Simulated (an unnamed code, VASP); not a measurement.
# One calculation of GdO, two programs

File INCAR:

```
  PREC = Accurate
  ENCUT = 520
  EDIFF = 1E-6
  ISMEAR = 0
  SIGMA = 0.05
  LREAL = False
  LASPH = True
  NELM = 150
  ALGO = Fast
  ISIF = 2
  LWAVE = False
  LCHARG = True
  ISPIN = 2
  MAGMOM = 7.62 0.01
  LORBIT = 11
  LMAXMIX = 6
  LDAU = True
  LDAUTYPE = 2
  LDAUL = 3 -1
  LDAUU = 6 0
  LDAUJ = 0 0
  LDAUPRINT = 1
  GGA = PE
  LELF = True
  LVHAR = True
  NBANDS = 23
```

Contents of KPOINTS:

```
Automatic mesh
0
Gamma
  10 10 10
```

File POSCAR:

```
GdO
1.0
   -0.0198933836      2.7393368038      2.6715266124
    2.6818110591     -0.0174644046      2.6690976333
    2.6878519647      2.7429487304     -0.0235053102
Gd O
1 1
Direct
    0.0062390910     -0.0040115161      0.0199561128
    0.2437609090      0.2540115161      0.2300438872
```

Input for the unnamed code:

```yaml
crystal:
  lattice:
    - [-0.0198933836, 2.7393368038, 2.6715266124]
    - [2.6818110591, -0.0174644046, 2.6690976333]
    - [2.6878519647, 2.7429487304, -0.0235053102]
  atoms:
    - { symbol: Gd, position: [0.006239091, -0.0040115161, 0.0199561128], spin: 7.72 }
    - { symbol: O, position: [0.243760909, 0.2540115161, 0.2300438872] }
basis:
  ecutwfc: 420
  ecutrho_ratio: 4
kpoints:
  mp_grid: { grid: [10, 10, 10] }
hamiltonian:
  xc: pbe
  hubbard:
    sites:
      - { species: Gd, l: f, u_eff: 6.0, starting_ns: start.occupation_matrices }
    ns_hold: { iters: 6 }
scf:
  occupations: { method: gaussian, width: 0.05 }
  lower_state_search: "off"
output:
  forces: true
  stress: true
  eigenvalues: true
  populations: true
  hubbard: { sites: [{ species: Gd, l: f }] }
magnetization:
  spin_polarized: true
```

Change from the starting cell: all atoms moved at random (sigma 0.06 Å), cell strained at random (1 %).

Alike in both runs: task single point; functional PBE; k mesh 10 × 10 × 10; occupations gaussian, width 0.05 eV; collinear spin; Hubbard terms Gd f U = 6.0 eV.

|  | VASP | unnamed code |
| --- | --- | --- |
| version | VASP 6.6.1 | unnamed code |
| potentials or method | VASP PAW PBE potentials, release 64 (Gd, O), cutoff 520 eV | scalar-relativistic, plane waves, PAW |
| valence electrons in the cell | 24 | 24 |

The unnamed code gave:

- gap on the k mesh at the Fermi level (eV): none
- pressure (GPa): 0.2
- traceless stress, the component that is largest in VASP (GPa): 2.39
- rms of the force components (eV/Å): 0.392
- net moment per atom (μB): 3.94
- size of the moment on the site where the two differ most (μB): 6.93

Question: Which values does VASP return?

Answer: gap on the k mesh at the Fermi level (eV): none; pressure (GPa): 0.3; traceless stress, the component that is largest in VASP (GPa): 2.57; rms of the force components (eV/Å): 0.416; net moment per atom (μB): 3.94; size of the moment on the site where the two differ most (μB): 7.06.

Site moments also hang on the region over which each program counts them. The programs project onto different local orbitals, so the same U acts differently, and such runs can settle in different states. Atom by atom the forces differ by 0.024 eV/Å (rms over components). A gap of «none» marks a metal or a gap that the smearing closes. The unnamed code's warnings: filled band counts differ across k points.

Spin-orbit coupling is off throughout.

Time and hardware:

|  | unnamed code | VASP |
| --- | --- | --- |
| wall time | 35 s | not given |
| run on | 2 threads | 1 core |
| processor | Intel Xeon 6975P-C (Granite Rapids) | virtual AMD Turin |
| launch command | `dft run input.yaml --threads 2 --pin off --max-ram 3072MiB --backend cpu --events-out ev --progress --plain --runs-dir out` | `mpirun -np 1 vasp_std > vasp.out` |

Each time is that of a single run on a host shared with other jobs, which can slow it. A run may also have computed things that aren't shown. The unnamed code was a development build. These times show the scale of the cost.
